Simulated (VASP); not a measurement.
# Li2B3 in VASP: a series of runs

Li2B3 is run at these levels: PBE; tasks: single point.

Program: VASP 6.6.1. These are calculated values, not measurements. Logs are shortened: lines on timing, memory, paths and dates and some standing lists are left out, and cuts for length are marked.

### 1 The cell of the first run

The typed cell holds 5 atoms: a = 4.329 Å, b = 4.329 Å, c = 4.329 Å, α = 48.50°, β = 48.50°, γ = 48.50°.

The cell was generated, and may not be a known phase.

### 2 Single point, PBE

Contents of INCAR:

```
PREC = Accurate
ENCUT = 750
EDIFF = 1E-6
ISMEAR = 0
SIGMA = 0.2
LREAL = F
LASPH = T
NELM = 120
ALGO = Normal
ISIF = 2
LWAVE = F
LCHARG = T
GGA = PE
LELF = T
LVHAR = T
NBANDS = 16
GGA_COMPAT = F
```

Contents of KPOINTS:

```
regular mesh
0
Gamma
  5 5 5
```

Contents of POSCAR:

```
Li2B3
1.0
    1.7783246299      1.0267162054      3.8114444324
   -1.7783246299      1.0267162054      3.8114444324
    0.0000000000     -2.0534324059      3.8114444337
Li B
2 3
Direct
    0.5957159913      0.5957159913      0.5957159913
    0.8267657189      0.8267657189      0.8267657189
    0.2111626333      0.7112445632      0.2111626333
    0.2111626333      0.2111626333      0.7112445632
    0.7112445632      0.2111626333      0.2111626333
```

Potentials or basis: VASP PAW PBE potentials, release 64 (Li_sv, B).

Launch:

```
$ cat potpaw_PBE.64/Li_sv/POTCAR potpaw_PBE.64/B/POTCAR > POTCAR
$ mpirun -np 1 vasp_std > vasp.out
```

OUTCAR:

```text
PREC = Accurate
   ENCUT = 750
   EDIFF = 1E-6
   ISMEAR = 0
   LREAL = F
   LASPH = T
   NELM = 120
   ISIF = 2
   GGA = PE

 ion  position               nearest neighbor table
   1  0.596  0.596  0.596-   3 2.21   5 2.21   3 2.21   5 2.21   4 2.21   4 2.21   2 2.36   2 2.36
                             2 2.36
   2  0.827  0.827  0.827-   3 2.22   5 2.22   5 2.22   3 2.22   4 2.22   4 2.22   1 2.36   1 2.36
                             1 2.36
   3  0.211  0.711  0.211-   4 1.78   5 1.78   4 1.78   5 1.78   1 2.21   1 2.21   2 2.22   2 2.22

   4  0.211  0.211  0.711-   3 1.78   5 1.78   5 1.78   3 1.78   1 2.21   1 2.21   2 2.22   2 2.22

   5  0.711  0.211  0.211-   4 1.78   3 1.78   4 1.78   3 1.78   1 2.21   1 2.21   2 2.22   2 2.22

  LATTYP: Found a trigonal (rhomboedric) cell.
 ALAT       =     4.3293987247
 COS(alpha) =     0.6625597276

  Lattice vectors:

 A1 = (   1.7783246299,   1.0267162054,   3.8114444324)
 A2 = (  -1.7783246299,   1.0267162054,   3.8114444324)
 A3 = (   0.0000000000,  -2.0534324059,   3.8114444337)

Analysis of symmetry for initial positions (statically):
=====================================================================
 Subroutine PRICEL returns:
 Original cell was already a primitive cell.

 Routine SETGRP: Setting up the symmetry group for a
 trigonal (rhombohedral) supercell.

 Subroutine GETGRP returns: Found  6 space group operations
 (whereof  6 operations were pure point group operations)
 out of a pool of 12 trial point group operations.

The static configuration has the point symmetry C_3v.

Analysis of symmetry for dynamics (positions and initial velocities):
=====================================================================
 Subroutine PRICEL returns:
 Original cell was already a primitive cell.

 Routine SETGRP: Setting up the symmetry group for a
 trigonal (rhombohedral) supercell.

 Subroutine GETGRP returns: Found  6 space group operations
 (whereof  6 operations were pure point group operations)
 out of a pool of 12 trial point group operations.

The dynamic configuration has the point symmetry C_3v.

 Subroutine INISYM returns: Found  6 space group operations
 (whereof  6 operations are pure point group operations),
 and found     1 'primitive' translations

----------------------------------------------------------------------------------------

                                     Primitive cell

  volume of cell :      41.7544

  direct lattice vectors                    reciprocal lattice vectors
     1.778324630  1.026716205  3.811444432     0.281163513  0.162329830  0.087455908
    -1.778324630  1.026716205  3.811444432    -0.281163513  0.162329830  0.087455908
     0.000000000 -2.053432406  3.811444434     0.000000000 -0.324659660  0.087455908

  length of vectors
     4.329398725  4.329398725  4.329398725     0.336232703  0.336232703  0.336232703

  position of ions in fractional coordinates (direct lattice)
     0.595715991  0.595715991  0.595715991
     0.826765719  0.826765719  0.826765719
     0.211162633  0.711244563  0.211162633
     0.211162633  0.211162633  0.711244563
     0.711244563  0.211162633  0.211162633

  ion indices of the primitive-cell ions
   primitive index   ion index
                 1           1
                 2           2
                 3           3
                 4           4
                 5           5

----------------------------------------------------------------------------------------

 KPOINTS: regular mesh

Automatic generation of k-mesh.
 Grid dimensions read from file:
 generate k-points for:    5    5    5

 Generating k-lattice:

  Cartesian coordinates                     Fractional coordinates (reciprocal lattice)
     0.056232703  0.032465966  0.017491182     0.200000000  0.000000000  0.000000000
    -0.056232703  0.032465966  0.017491182     0.000000000  0.200000000  0.000000000
     0.000000000 -0.064931932  0.017491182    -0.000000000 -0.000000000  0.200000000

  Length of vectors
     0.067246541  0.067246541  0.067246541

  Shift w.r.t. Gamma in fractional coordinates (k-lattice)
     0.000000000  0.000000000  0.000000000

 Subroutine IBZKPT returns following result:
 ===========================================

 Found     19 irreducible k-points:

 Following reciprocal coordinates:
            Coordinates               Weight
  0.000000  0.000000  0.000000      1.000000
  0.200000  0.000000  0.000000      6.000000
  0.400000 -0.000000  0.000000      6.000000
  0.200000  0.200000  0.000000      6.000000
  0.400000  0.200000  0.000000     12.000000
 -0.400000  0.200000 -0.000000     12.000000
[... 11 lines left out ...]
  0.400000  0.400000  0.400000      2.000000
 -0.400000  0.400000  0.400000      6.000000
   k-points           NKPTS =     19   k-points in BZ     NKDIM =     19   number of bands    NBANDS=     16
   number of dos      NEDOS =    301   number of ions     NIONS =      5
   total plane-waves  NPLWV =  64000
   dimension x,y,z NGX =    40 NGY =   40 NGZ =   40
   dimension x,y,z NGXF=    80 NGYF=   80 NGZF=   80
   ions per type =               2   3
   NGX,Y,Z   is equivalent  to a cutoff of  15.36, 15.36, 15.36 a.u.
   NGXF,Y,Z  is equivalent  to a cutoff of  30.72, 30.72, 30.72 a.u.
 SYSTEM =  unknown system
   PREC   = accura    normal or accurate (medium, high low for compatibility)
   ISTART =      0    job   : 0-new  1-cont  2-samecut
   ICHARG =      2    charge: 1-file 2-atom 10-const
   ISPIN  =      1    spin polarized calculation?
   LNONCOLLINEAR =      F non collinear calculations
   LSORBIT =      F    spin-orbit coupling
   LASPH  =      T    aspherical Exc in radial PAW
   ENCUT  =  750.0 eV  55.12 Ry    7.42 a.u.   9.67  9.67  9.67*2*pi/ulx,y,z
   NELM   =    120;   NELMIN=  2; NELMDL= -5     # of ELM steps
   EDIFF  = 0.1E-05   stopping-criterion for ELM
   LREAL  =      F    real-space projection
   EDIFFG = 0.1E-04   stopping-criterion for IOM
   NSW    =      0    number of steps for IOM
   IBRION =     -1    ionic relax: 0-MD 1-quasi-New 2-CG
   NFREE  =      0    steps in history (QN), initial steepest desc. (CG)
   ISIF   =      2    stress and relaxation
   ISYM   =      2    0-nonsym 1-usesym 2-fastsym
   POTIM  = 0.5000    time-step for ionic-motion
   TEBEG  =    0.0;   TEEND  =   0.0 temperature during run
   PSTRESS=    0.0 pullay stress
   NELECT =      15.0000    total number of electrons
   NUPDOWN=      -1.0000    fix difference up-down
   EMIN   =  10.00;   EMAX   =-10.00  energy-range for DOS
   EFERMI =   0.00;   METHOD = LEGACY
   ISMEAR =     0;   SIGMA  =   0.20  broadening in eV -4-tet -1-fermi 0-gaus
   EFERMI_NEDOS =   21; number of points for ismear=-14 and -15
   IALGO  =     38    algorithm
   IMIX   =      4    mixing-type and parameters
     AMIX     =   0.40;   BMIX     =  1.00
     AMIX_MAG =   1.60;   BMIX_MAG =  1.00
  volume/ion in A,a.u.               =       8.35        56.35
  Fermi-wavevector in a.u.,A,eV,Ry     =   1.163781  2.199227 18.427534  1.354386
  Thomas-Fermi vector in A             =   2.300326
   LORBIT       =      0    0 simple, 1 ext, 2 COOP (PROOUT), +10 PAW based schemes
   GGA     = PE    functional components
   LHFCALC =     F    Hartree Fock is set to
   AEXX    =    0.0000 exact exchange contribution
   IVDW    =     0    specifies the selected vdW correction
   LEPSILON=     F    determine dielectric tensor
   LRPA    =     F    only Hartree local field effects (RPA)
 non-spin polarized calculation
 Gauss-broadening in eV      SIGMA  =   0.20
  energy-cutoff  :      750.00
  volume of cell :       41.75
 maximum number of plane-waves:      1961
   NGX = 19   NGY = 19   NGZ = 19

 number of electron      15.0000000 magnetization

 Free energy of the ion-electron system (eV)
  ---------------------------------------------------
  ext. energy  EPLUGINS =         0.00000000
  ---------------------------------------------------
  free energy    TOTEN  =       -23.48095557 eV

  energy without entropy =      -23.46348201  energy(sigma->0) =      -23.47221879

 E-fermi :   5.0271     XC(G=0): -10.3885

 val. band max:        4.9847296778   @ k =  -0.4000  -0.4000   0.2000
 cond. band min:       5.0532942280   @ k =   0.4000   0.2000   0.0000
 fundamental gap:      0.0685645501
 Fermi energy:         5.0270861421

 k-point     1 :       0.0000    0.0000    0.0000
  band No.  band energies     occupation
      1     -40.9431      2.00000
      2     -40.7939      2.00000
      3      -7.9973      2.00000
      4      -1.3603      2.00000
      5       0.6852      2.00000
      6       2.6031      2.00000
[... 8 lines left out ...]
     15      12.6975      0.00000
     16      15.5003      0.00000

 k-point     2 :       0.2000    0.0000    0.0000
  band No.  band energies     occupation
      1     -40.9306      2.00000
      2     -40.8045      2.00000
      3      -7.5845      2.00000
      4      -2.1111      2.00000
      5       0.9560      2.00000
      6       1.2924      2.00000
[... 8 lines left out ...]
     15      14.9119      0.00000
     16      17.4819      0.00000

 k-point     3 :       0.4000   -0.0000    0.0000
  band No.  band energies     occupation
      1     -40.9033      2.00000
      2     -40.8286      2.00000
      3      -6.4395      2.00000
      4      -4.0289      2.00000
      5       0.3737      2.00000
      6       1.8075      2.00000
[... 8 lines left out ...]
     15      17.0304      0.00000
     16      17.6466      0.00000

 k-point     4 :       0.2000    0.2000    0.0000
  band No.  band energies     occupation
      1     -40.9283      2.00000
      2     -40.8067      2.00000
      3      -7.5554      2.00000
      4      -2.0935      2.00000
      5       0.6245      2.00000
      6       1.3700      2.00000
[... 8 lines left out ...]
     15      14.7278      0.00000
     16      17.9824      0.00000

 k-point     5 :       0.4000    0.2000    0.0000
  band No.  band energies     occupation
      1     -40.9053      2.00000
      2     -40.8272      2.00000
      3      -6.7276      2.00000
      4      -3.2731      2.00000
      5      -0.6310      2.00000
      6       1.0245      2.00000
[... 8 lines left out ...]
     15      17.0017      0.00000
     16      17.3448      0.00000

 k-point     6 :      -0.4000    0.2000   -0.0000
  band No.  band energies     occupation
      1     -40.8870      2.00000
      2     -40.8439      2.00000
      3      -5.6520      2.00000
      4      -4.5931      2.00000
      5      -1.4596      2.00000
      6       2.1859      2.00000
[... 8 lines left out ...]
     15      16.6589      0.00000
     16      17.1163      0.00000
[... 172 lines left out ...]
 k-point    16 :      -0.2000    0.4000    0.2000
  band No.  band energies     occupation
      1     -40.8792      2.00000
      2     -40.8517      2.00000
      3      -5.5337      2.00000
      4      -4.6396      2.00000
      5      -1.5203      2.00000
      6       1.4333      2.00000
[... 8 lines left out ...]
     15      16.4941      0.00000
     16      17.5535      0.00000

 k-point    17 :      -0.4000   -0.4000    0.2000
  band No.  band energies     occupation
      1     -40.8858      2.00000
      2     -40.8460      2.00000
      3      -6.2088      2.00000
      4      -4.0940      2.00000
      5       0.2521      2.00000
      6       0.4263      2.00000
[... 8 lines left out ...]
     15      14.9522      0.00000
     16      16.9349      0.00000

 k-point    18 :       0.4000    0.4000    0.4000
  band No.  band energies     occupation
      1     -40.9265      2.00000
      2     -40.8101      2.00000
      3      -7.7932      2.00000
      4      -1.4078      2.00000
      5      -1.1216      2.00000
      6       2.4205      2.00000
[... 8 lines left out ...]
     15      15.1180      0.00000
     16      16.0791      0.00000

 k-point    19 :      -0.4000    0.4000    0.4000
  band No.  band energies     occupation
      1     -40.9129      2.00000
      2     -40.8219      2.00000
      3      -7.3607      2.00000
      4      -2.1785      2.00000
      5      -0.8570      2.00000
      6       1.2068      2.00000
[... 8 lines left out ...]
     15      15.5965      0.00000
     16      16.0251      0.00000

------------------------ aborting loop because EDIFF is reached ----------------------------------------

  FORCE on cell =-STRESS in cart. coord.  units (eV):
  Direction    XX          YY          ZZ          XY          YZ          ZX
  --------------------------------------------------------------------------------------
  -------------------------------------------------------------------------------------
  Total       -0.0930371     -0.0930371     -0.0687610      0.0000000      0.0000000      0.0000000
  in kB       -3.5699694     -3.5699694     -2.6384610      0.0000000      0.0000000      0.0000000
  external PRESSURE =      -3.2594666 kB  Pullay stress =       0.0000000 kB

 VOLUME and BASIS-vectors are now :
 -----------------------------------------------------------------------------
  energy-cutoff  :      750.00
  volume of cell :       41.75
      direct lattice vectors                 reciprocal lattice vectors
     1.778324630  1.026716205  3.811444432     0.281163513  0.162329830  0.087455908
    -1.778324630  1.026716205  3.811444432    -0.281163513  0.162329830  0.087455908
     0.000000000 -2.053432406  3.811444434     0.000000000 -0.324659660  0.087455908

 POSITION                                       TOTAL-FORCE (eV/Angst)
 -----------------------------------------------------------------------------------
      0.00000      0.00000      6.81162         0.000000     -0.000000     -0.012505
      0.00000      0.00000      9.45351         0.000000      0.000000      0.009080
     -0.88931      0.51344      4.32054         0.005075     -0.002930      0.001142
      0.00000     -1.02688      4.32054         0.000000      0.005861      0.001142
      0.88931      0.51344      4.32054        -0.005075     -0.002930      0.001142
 -----------------------------------------------------------------------------------
    total drift:                                0.000000     -0.000000      0.000020

  FREE ENERGIE OF THE ION-ELECTRON SYSTEM (eV)
  ---------------------------------------------------
  free  energy   TOTEN  =       -23.4809555676 eV

  energy  without entropy=      -23.4634820087  energy(sigma->0) =      -23.47221879
```

Wall time 37 s (1 thread of AMD EPYC 7R13, shared host); peak memory 0.23 GiB.

What came out:

| Property | Result |
| --- | --- |
| Free energy | -23.4810 eV |
| Pressure | -0.3 GPa |
| Largest force | 0.013 eV/Å |
| Band gap on the k mesh | zero (an odd number of electrons rules out a gap without spin polarisation) |

Forces in eV/Å, atoms in the order of the input:
```
Li   0.000  0.000 -0.013
Li   0.000  0.000  0.009
B    0.005 -0.003  0.001
B    0.000  0.006  0.001
B   -0.005 -0.003  0.001
```

Stress tensor (GPa, compression positive):
```
-0.36  0.00  0.00
 0.00 -0.36  0.00
 0.00  0.00 -0.26
```

Caveat: the k points lie up to 0.42 Å⁻¹ apart, too coarse for converged energies and pressures of a metal; an odd number of electrons without spin polarisation forces a metal; a magnetic or distorted state may lie lower.

### 3 Single point, PBE

Contents of INCAR:

```
SYSTEM = Li2B3
PREC = Accurate
ENCUT = 750
EDIFF = 1E-6
ISMEAR = 0
SIGMA = 0.1
LREAL = .False.
LASPH = .True.
NELM = 120
ALGO = Normal
ISIF = 2
LWAVE = .False.
LCHARG = .True.
GGA = PE
LELF = .True.
LVHAR = .True.
NBANDS = 16
GGA_COMPAT = .False.
```

Contents of KPOINTS:

```
Automatic mesh
0
Gamma
  6 6 6
  0 0 0
```

Contents of POSCAR:

```
Li2B3
1.0
    1.7783246299      1.0267162038      3.8114444329
   -1.7783246299      1.0267162038      3.8114444329
    0.0000000000     -2.0534324075      3.8114444329
Li B
2 3
Direct
    0.8844751362      0.8844751362      0.8844751362
    0.1155248638      0.1155248638      0.1155248638
    0.5000000000      0.0000000000      0.5000000000
    0.5000000000      0.5000000000      0.0000000000
    0.0000000000      0.5000000000      0.5000000000
```

Potentials or basis: VASP PAW PBE potentials, release 64 (Li_sv, B).

Launch:

```
$ cat potpaw_PBE.64/Li_sv/POTCAR potpaw_PBE.64/B/POTCAR > POTCAR
$ mpirun -np 1 vasp_std > vasp.out
```

It took 58 s on 1 thread of Intel Xeon 8481C, shared host; peak memory 0.23 GiB.

Results (log left out):

| Property | Result |
| --- | --- |
| Free energy | -23.5119 eV |
| Pressure | -0.8 GPa |
| Largest force | 0.099 eV/Å |
| Band gap on the k mesh | zero (an odd number of electrons rules out a gap without spin polarisation) |

Forces in eV/Å, atoms in the order of the input:
```
Li   0.000  0.000 -0.099
Li   0.000  0.000  0.099
B    0.000  0.000  0.000
B    0.000  0.000  0.000
B    0.000  0.000  0.000
```

Stress tensor (GPa, compression positive):
```
-2.11  0.00  0.00
 0.00 -2.11  0.00
 0.00  0.00  1.96
```

Levels at points of the mesh, in eV from the Fermi level:
```
           k point  band 4  band 5  band 6  band 7  band 8  band 9  band 10  band 11
(0.00, 0.00, 0.00)   -6.89   -4.79   -2.93   -2.93    0.41    1.98     1.98     4.61
(0.50, 0.00, 0.00)  -10.14   -5.24   -3.56   -3.40   -1.19    1.50     3.07     5.30
(0.50, 0.50, 0.00)  -10.18   -5.21   -4.69   -4.16   -1.57    4.42     5.50     5.78
(0.50, 0.50, 0.50)   -6.94   -6.72   -3.12   -3.12    1.70    1.70     5.23     5.23
```

Caveat: an odd number of electrons without spin polarisation forces a metal; a magnetic or distorted state may lie lower.

The gap in the log of VASP goes by the Fermi energy; the results here count the filled bands.